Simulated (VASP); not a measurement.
LiH: single point with PBE

LiH:

```xyz
2
Lattice="2.9212 0.0000 0.0000 0.0000 2.9212 0.0000 0.0000 0.0000 2.9212" Properties=species:S:1:pos:R:3 pbc="T T T"
Li    0.0000    0.0000    0.0000
H     1.4606    1.4606    1.4606
```

This cell differs from its parent crystal: Cs replaced by Li, lengths x 0.747, strained.

- Program: VASP 6.6.1
- Task: single point
- Functional: PBE
- Potentials or basis: VASP PAW PBE potentials, release 64 (Li_sv, H)
- Cutoff: 750 eV
- k mesh: 6 × 6 × 6
- Occupations: gaussian, width 0.1 eV
- Spin: no spin polarisation

```
Pressure               : -7.6 GPa
Band gap on the k mesh : 0.87 eV (least direct gap 3.83 eV)
```

Levels at points of the mesh, in eV from the valence-band top:
```tsv
k point	band 1	band 2	band 3	band 4	band 5
(0.00, 0.00, 0.00)	-47.73	-6.10	8.28	9.65	9.65
(0.50, 0.00, 0.00)	-47.72	-4.18	0.87	8.42	12.57
(0.50, 0.50, 0.00)	-47.71	-1.64	2.19	2.19	6.57
(0.50, 0.50, 0.50)	-47.70	0.00	5.60	5.60	5.60
```

It took 4.7 s on 1 thread of AMD EPYC 7R13 Processor (Zen 3), on a shared host, peak memory 0.12 GiB.

Caveat: the cell differs from its parent crystal (Cs replaced by Li, lengths x 0.747, strained); the cell stands under tension. A k mesh can miss the band edges.
